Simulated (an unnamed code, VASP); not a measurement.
# Two plane-wave programs on Si

The input POSCAR:

```
Si
1.0
    2.4440000000      0.0000000000      0.0000000000
   -1.2220000000      2.1165660868      0.0000000000
    0.0000000000      0.0000000000      4.1520000000
Si
2
Direct
    0.3333333333      0.6666666667      0.2500000000
    0.6666666667      0.3333333333      0.7500000000
```

INCAR.step1

```
PREC = Accurate
ENCUT = 600
ISMEAR = -1
SIGMA = 0.08
LREAL = F
LASPH = T
NELM = 60
GGA = PE
ALGO = Normal
EDIFF = 1E-4
LWAVE = T
LCHARG = F
```

Contents of INCAR.step2:

```
PREC = Accurate
ENCUT = 600
EDIFF = 1E-6
ISMEAR = -1
SIGMA = 0.08
LREAL = F
LASPH = T
NELM = 60
ALGO = Normal
ISIF = 3
LWAVE = F
LCHARG = F
METAGGA = R2SCAN
LMIXTAU = T
IBRION = 2
NSW = 100
EDIFFG = -0.002
ISTART = 1
```

The input KPOINTS:

```
Automatic mesh
0
Gamma
  18 18 10
```

Input for the unnamed code:

```yaml
crystal:
  lattice:
    - [2.44399999998, 0.0, 0.0]
    - [-1.22199999999, 2.11656608683, 0.0]
    - [0.0, 0.0, 4.152]
  atoms:
    - { symbol: Si, position: [0.333333333333, 0.666666666667, 0.25] }
    - { symbol: Si, position: [0.666666666667, 0.333333333333, 0.75] }
kpoints:
  mp_grid: { grid: [18, 18, 10] }
scf:
  occupations: { method: fermi_dirac, width: 0.08 }
hamiltonian:
  xc: r2scan
  pseudopotentials: { kind: paw }
relax:
  f_tol: 0.002
  max_steps: 80
  cell: {}
output:
  forces: true
  stress: true
```

Alike in both runs: task relaxation of cell and atoms; functional r2SCAN; k mesh 18 × 18 × 10; occupations fermi-dirac, width 0.08 eV; no spin polarisation.

|  | VASP | unnamed code |
| --- | --- | --- |
| version | VASP 6.6.1 | unnamed code |
| potentials or method | VASP PAW PBE potentials, release 64 (Si) | PAW with the unnamed code's default frozen-core files, scalar-relativistic |
| plane-wave cutoff (eV) | 600 | 500 |
| valence electrons in the cell | 8 | 8 |

The unnamed code gave:

* relaxed volume (Å³/atom): 13.72
* relaxed length of the cell vector where the two differ most in proportion (Å): 4.541

Problem. What did VASP give for the same quantities?

Solution. Relaxed volume (Å³/atom): 13.73; relaxed length of the cell vector where the two differ most in proportion (Å): 4.543.

VASP's potentials were made for PBE, not for r2SCAN.

Noted on VASP's run: the volume moved by over 15 %.

Run times:

|  | unnamed code | VASP |
| --- | --- | --- |
| wall time | 46 s | not given |
| run on | 1 thread | 1 core |
| processor | Arm Neoverse V1 | Intel Xeon Platinum 8488C (Sapphire Rapids) |
| launch command | `dft run input.yaml --threads 1 --pin off --max-ram 3072MiB --backend cpu --events-out ev --progress --plain --runs-dir out` | `mpirun -np 1 vasp_std > vasp.out` |

Each run was timed once on a shared host, so it is rough. The unnamed code's time covers its whole relaxation, of 9 steps. The unnamed code was a development build. These times show the scale of the cost.
